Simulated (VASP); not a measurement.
# ZnS (F-43m) in VASP: notebook, part 2 of 2

VASP 6.6.1.

### 3 Single point, PBE+D3(BJ)

This run uses another cell than the first one, of 19.55 Å³/atom.

Contents of INCAR:

```
PREC     = Accurate       # precision mode
ENCUT    = 500            # plane-wave cutoff, eV
EDIFF    = 1E-6           # SCF threshold, eV
ISMEAR   = 0              # smearing method
SIGMA    = 0.1            # smearing width, eV
LREAL    = False          # projectors in reciprocal space
LASPH    = True           # aspherical terms in the spheres
NELM     = 120            # most SCF steps
ALGO     = Normal         # electronic algorithm
ISIF     = 2              # what is computed and relaxed
LWAVE    = False          # write WAVECAR
LCHARG   = False          # write CHGCAR
GGA      = PE             # functional
IVDW     = 12             # dispersion correction
NBANDS   = 16             # bands
GGA_COMPAT= False
```

Contents of KPOINTS:

```
Automatic mesh
0
Gamma
  6 6 6
```

Contents of POSCAR:

```
ZnS
1.0
    0.0000000000      2.6936829100      2.6936829100
    2.6936829100      0.0000000000      2.6936829100
    2.6936829100      2.6936829100      0.0000000000
Zn S
1 1
Direct
    0.0000000000      0.0000000000      0.0000000000
    0.2500000000      0.2500000000      0.2500000000
```

Potentials or basis: VASP PAW PBE potentials, release 64 (Zn, S).

On the command line:

```bash
cat potpaw_PBE.64/Zn/POTCAR potpaw_PBE.64/S/POTCAR > POTCAR
mpirun -np 1 vasp_std > vasp.out
```

OUTCAR:

```text
PREC = Accurate
   ENCUT = 500
   EDIFF = 1E-6
   ISMEAR = 0
   LREAL = False
   LASPH = True
   NELM = 120
   ISIF = 2
   GGA = PE
   IVDW = 12
 IVDW          = 12

 ion  position               nearest neighbor table
   1  0.000  0.000  0.000-   2 2.33   2 2.33   2 2.33   2 2.33
   2  0.250  0.250  0.250-   1 2.33   1 2.33   1 2.33   1 2.33

  LATTYP: Found a face centered cubic cell.
 ALAT       =     5.3873658200

  Lattice vectors:

 A1 = (   0.0000000000,   2.6936829100,   2.6936829100)
 A2 = (   2.6936829100,   0.0000000000,   2.6936829100)
 A3 = (   2.6936829100,   2.6936829100,   0.0000000000)

Analysis of symmetry for initial positions (statically):
=====================================================================
 Subroutine PRICEL returns:
 Original cell was already a primitive cell.

 Routine SETGRP: Setting up the symmetry group for a
 face centered cubic supercell.

 Subroutine GETGRP returns: Found 24 space group operations
 (whereof 24 operations were pure point group operations)
 out of a pool of 48 trial point group operations.

The static configuration has the point symmetry T_d .

Analysis of symmetry for dynamics (positions and initial velocities):
=====================================================================
 Subroutine PRICEL returns:
 Original cell was already a primitive cell.

 Routine SETGRP: Setting up the symmetry group for a
 face centered cubic supercell.

 Subroutine GETGRP returns: Found 24 space group operations
 (whereof 24 operations were pure point group operations)
 out of a pool of 48 trial point group operations.

The dynamic configuration has the point symmetry T_d .

 Subroutine INISYM returns: Found 24 space group operations
 (whereof 24 operations are pure point group operations),
 and found     1 'primitive' translations

----------------------------------------------------------------------------------------

                                     Primitive cell
[... 100 lines left out ...]
   IMIX   =      4    mixing-type and parameters
     AMIX     =   0.40;   BMIX     =  1.00
     AMIX_MAG =   1.60;   BMIX_MAG =  1.00
  volume/ion in A,a.u.               =      19.55       131.90
  Fermi-wavevector in a.u.,A,eV,Ry     =   1.264181  2.388955 21.744194  1.598153
  Thomas-Fermi vector in A             =   2.397499
   LORBIT       =      0    0 simple, 1 ext, 2 COOP (PROOUT), +10 PAW based schemes
   GGA     = PE    functional components
   LHFCALC =     F    Hartree Fock is set to
   AEXX    =    0.0000 exact exchange contribution
   IVDW    =    12    specifies the selected vdW correction
   LEPSILON=     F    determine dielectric tensor
   LRPA    =     F    only Hartree local field effects (RPA)
 non-spin polarized calculation
 Gauss-broadening in eV      SIGMA  =   0.10
  energy-cutoff  :      500.00
  volume of cell :       39.09
 maximum number of plane-waves:      1018
   NGX = 13   NGY = 13   NGZ = 13

 number of electron      18.0000006 magnetization

 Free energy of the ion-electron system (eV)
  ---------------------------------------------------
  ext. energy  EPLUGINS =         0.00000000
  ---------------------------------------------------
  free energy    TOTEN  =        -6.83905899 eV

  energy without entropy =       -6.83905899  energy(sigma->0) =       -6.83905899

 E-fermi :   2.6341     XC(G=0):  -9.6729

 val. band max:        2.1959661029   @ k =   0.0000   0.0000   0.0000
 cond. band min:       4.3498497541   @ k =   0.0000   0.0000   0.0000
 fundamental gap:      2.1538836513
 Fermi energy:         2.6341389156

 k-point     1 :       0.0000    0.0000    0.0000
  band No.  band energies     occupation
      1     -11.0093      2.00000
      2      -4.1823      2.00000
      3      -4.1823      2.00000
      4      -4.1823      2.00000
      5      -3.6734      2.00000
      6      -3.6734      2.00000
[... 281 lines left out ...]
      3      -3.8818      2.00000
      4      -3.7934      2.00000
      5      -3.6500      2.00000
      6      -3.3114      2.00000
[... 8 lines left out ...]
     15      16.1368      0.00000
     16      17.1017      0.00000

------------------------ aborting loop because EDIFF is reached ----------------------------------------

 Edisp (eV)   -0.62270

 E8    (eV) :    -0.2450

  FORCE on cell =-STRESS in cart. coord.  units (eV):
  Direction    XX          YY          ZZ          XY          YZ          ZX
  --------------------------------------------------------------------------------------
  -------------------------------------------------------------------------------------
  Total      -0.07545    -0.07545    -0.07545     0.00000     0.00000     0.00000
  in kB      -3.09240    -3.09240    -3.09240     0.00000     0.00000     0.00000
  external pressure =       -3.09 kB  Pullay stress =        0.00 kB

 VOLUME and BASIS-vectors are now :
 -----------------------------------------------------------------------------
  energy-cutoff  :      500.00
  volume of cell :       39.09
      direct lattice vectors                 reciprocal lattice vectors
     0.000000000  2.693682910  2.693682910    -0.185619472  0.185619472  0.185619472
     2.693682910  0.000000000  2.693682910     0.185619472 -0.185619472  0.185619472
     2.693682910  2.693682910  0.000000000     0.185619472  0.185619472 -0.185619472

 POSITION                                       TOTAL-FORCE (eV/Angst)
 -----------------------------------------------------------------------------------
      0.00000      0.00000      0.00000        -0.000000      0.000000     -0.000000
      1.34684      1.34684      1.34684         0.000000     -0.000000      0.000000
 -----------------------------------------------------------------------------------
    total drift:                                0.000001      0.000001      0.000001

  FREE ENERGIE OF THE ION-ELECTRON SYSTEM (eV)
  ---------------------------------------------------
  free  energy   TOTEN  =        -7.4617550175 eV

  energy  without entropy=       -7.4617550175  energy(sigma->0) =       -7.46175502
```

stdout:

```text
POSCAR found type information on POSCAR ZnS
 POSCAR found :  2 types and       2 ions
 scaLAPACK will be used
 LDA part: xc-table for (Slater+PW92), standard interpolation
 POSCAR, INCAR and KPOINTS ok, starting setup
 FFT: planning ... GRIDC
 FFT: planning ... GRID_SOFT
 FFT: planning ... GRID
 WAVECAR not read
 entering main loop
```

Wall time 9.9 s (1 thread of Intel Xeon 8481C, shared host); peak memory 0.16 GiB.

What came out:

- Free energy: -7.4618 eV
- Pressure: -0.3 GPa
- Band gap on the k mesh: 2.15 eV
- Dispersion energy per atom: -0.311 eV

### 4 Relaxation of cell and atoms, PBE+D3(BJ)

This run uses another cell than the first one, of 19.55 Å³/atom.

Contents of INCAR:

```
  PREC = Accurate
  ENCUT = 500
  EDIFF = 1E-7
  ISMEAR = 0
  SIGMA = 0.02
  LREAL = F
  LASPH = T
  NELM = 120
  ALGO = Normal
  ISIF = 3
  LWAVE = F
  LCHARG = F
  GGA = PE
  IVDW = 12
  IBRION = 2
  NSW = 100
  EDIFFG = -0.01
  GGA_COMPAT = F
  NELMIN = 4
```

Contents of KPOINTS:

```
Automatic mesh
0
Gamma
  10 10 10
```

POSCAR is that of step 3.

On the command line:

```bash
cat potpaw_PBE.64/Zn/POTCAR potpaw_PBE.64/S/POTCAR > POTCAR
mpirun -np 1 vasp_std > vasp.out
```

It took 34 s on 1 thread of Intel Xeon 8481C, shared host; peak memory 0.18 GiB.

The run converged. Its results:

```
Free energy                           : -7.4651 eV
Relaxed volume                        : 19.46 Å³/atom
Relaxed cell                          : a = 3.804 Å, b = 3.804 Å, c = 3.804 Å, α = 60.00°, β = 60.00°, γ = 60.00°
Space group after relaxing (to 0.1 Å) : F-43m (No. 216)
Energy gained by relaxing             : 0.1 meV/atom
Ionic steps                           : 3
Pressure after relaxing               : 0.0 GPa
Band gap on the k mesh                : 2.18 eV
Dispersion energy per atom            : -0.313 eV
```

The path:
```csv
step,energy change (eV),largest force (eV/Å),pressure (GPa),volume (Å³)
1,0.0000,0.0000,-0.33,39.09
2,-0.0002,0.0000,0.11,38.86
3,-0.0002,0.0000,0.02,38.91
```

Final structure:
```xyz
2
Lattice="0.0000 2.6896 2.6896 2.6896 0.0000 2.6896 2.6896 2.6896 0.0000" Properties=species:S:1:pos:R:3 pbc="T T T"
Zn    0.0000    0.0000    0.0000
S     1.3448    1.3448    1.3448
```

Levels at points of the mesh, in eV from the valence-band top:
| k point | band 6 | band 7 | band 8 | band 9 | band 10 | band 11 | band 12 | band 13 |
| --- | --- | --- | --- | --- | --- | --- | --- | --- |
| (0.00, 0.00, 0.00) | -5.88 | 0.00 | 0.00 | 0.00 | 2.18 | 6.39 | 6.39 | 6.39 |
| (0.50, 0.00, 0.00) | -5.67 | -5.38 | -0.89 | -0.89 | 3.34 | 6.92 | 6.92 | 8.93 |
| (0.50, 0.50, 0.00) | -5.66 | -4.61 | -2.27 | -2.27 | 3.38 | 4.07 | 11.08 | 12.06 |

### 5 Summary

| task | cell | k mesh | smearing | gap on the mesh (eV) | pressure (GPa) |
| --- | --- | --- | --- | --- | --- |
| single point | a = 3.801 Å, angles 60.0°, 2 atoms | 10 × 10 × 10 | gaussian 0.02 eV | 2.18 | 0.2 |
| single point | a = 3.809 Å, angles 60.0°, 2 atoms | 6 × 6 × 6 | gaussian 0.1 eV | 2.15 | -0.3 |
| relaxation of cell and atoms | relaxed from a = 3.809 Å, angles 60.0°, 2 atoms | 10 × 10 × 10 | gaussian 0.02 eV | 2.18 | 0.0 |

Alike in all rows: level PBE+D3(BJ); potentials or basis VASP PAW PBE potentials, release 64 (Zn, S); no spin polarisation; cutoff (eV) 500.

Absolute energies hang on the potentials; compare differences alone.
